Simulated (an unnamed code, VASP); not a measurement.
## Two plane-wave programs on Si3Ge2Pt

```
Si Ge Pt
1.0
     2.70867   -4.84928    0.00000
     2.70867    4.84928    0.00000
     0.00000    0.00000    4.65484
Si Ge Pt
3 2 1
Direct
  0.75105 0.24895 0.00000
  0.24895 0.75105 0.00000
  0.00000 0.00000 0.00000
  0.75660 0.75660 0.50000
  0.24340 0.24340 0.50000
  0.50000 0.50000 0.00000
```

Alike in both runs: functional PBE; k mesh 8 × 8 × 8; occupations gaussian, width 0.1 eV; no spin polarisation.

The unnamed code relaxed the structure, and its values are those at the end. VASP's run is a single point on that final structure, the one shown.

```csv
,VASP,unnamed code
version,VASP 6.6.1,unnamed code
potentials or method,"VASP PAW PBE potentials, release 64 (Si, Ge_d, Pt)","scalar-relativistic, plane waves, PAW"
plane-wave cutoff (eV),520,420
valence electrons in the cell,50,58
```

```csv
,VASP,unnamed code,unnamed code less VASP
gap on the k mesh at the Fermi level (eV),none,none,-
pressure (GPa),0.0,0.0,+0.03
```

A gap of «none» marks a metal or a gap that the smearing closes. VASP's potentials hold 50 valence electrons a cell and the unnamed code's 58, so a difference there can come from the potentials and not from the codes.

Neither program's run includes spin-orbit coupling.

Time and hardware:

|  | unnamed code | VASP |
| --- | --- | --- |
| wall time | 99 s | not given |
| run on | 1 thread | 1 core |
| processor | Intel Xeon 6975P-C (Granite Rapids) | Intel Xeon Platinum 8488C (Sapphire Rapids) |
| launch command | `dft run input.yaml --threads 1 --pin off --max-ram 2560MiB --backend cpu --events-out ev --progress --plain --runs-dir out` | `mpirun -np 1 vasp_std > vasp.out` |

Each run was timed once on a host shared with other jobs, which can slow it. The unnamed code's time covers its whole relaxation, of 7 steps. The unnamed code was a development build.
